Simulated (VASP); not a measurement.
A run of VASP 6.6.1 is set up as follows.

Contents of INCAR:

```
PREC = Accurate
ENCUT = 520
EDIFF = 1E-7
ISMEAR = 0
SIGMA = 0.1
LREAL = F
LASPH = T
NELM = 80
ALGO = Normal
ISIF = 2
LWAVE = F
LCHARG = T
GGA = PE
LELF = T
LVHAR = T
NBANDS = 41
```

The input KPOINTS:

```
regular mesh
0
Gamma
  4 4 4
```

File POSCAR:

```
Mg3Zn2O5
1.0
    3.0373750782     -0.0002301023      0.0011868658
    0.0003557533     -4.2814742919      0.0022575277
   -1.5218680702      2.1447875297     -7.5711925665
Mg Zn O
3 2 5
Direct
    0.5996650175      0.5996334926      0.1991280002
    0.4003281683      0.4003758506      0.8008706382
    1.0000019744      1.0000013950      0.9999991357
    0.1997051173      0.1996528764      0.3991860160
    0.8004507050      0.8003599835      0.6008098626
    0.4023281866      0.9025187793      0.8051550741
    0.1977353058      0.6976045199      0.3951269791
   -0.0000057172      0.4999965463      0.0000009603
    0.8021531147      0.3023896399      0.6048767109
    0.5976381273      0.0974669165      0.1948466229
```

Potentials or basis: VASP PAW PBE potentials, release 64 (Mg, Zn, O).

Launch:

```bash
$ cat potpaw_PBE.64/Mg/POTCAR potpaw_PBE.64/Zn/POTCAR potpaw_PBE.64/O/POTCAR > POTCAR
$ mpirun -np 1 vasp_std > vasp.out
```

Question: What does it give for the largest force?

Answer: 0.055 eV/Å.

Question: What does it give for the pressure?

Answer: -0.1 GPa.

Question: Predict the band gap on the k mesh.

Answer: 2.53 eV (least direct gap 2.77 eV).

Forces in eV/Å, atoms in the order of the input:
```
Mg   0.000  0.000  0.007
Mg   0.000  0.000 -0.007
Mg   0.000  0.000  0.000
Zn   0.000  0.001  0.004
Zn  -0.001 -0.001 -0.005
O    0.001 -0.001 -0.055
O    0.001 -0.001  0.055
O    0.000  0.000  0.000
O    0.001  0.000 -0.055
O    0.000  0.000  0.055
```

Caveat: the k points lie up to 0.53 Å⁻¹ apart. A k mesh can miss the band edges.

The PBE single point behind this (10 atoms in its input) took 2.4 min of wall time on one MPI rank of Intel Xeon Platinum 8259CL (Skylake/Cascade Lake). The host was shared, so the time is rough.
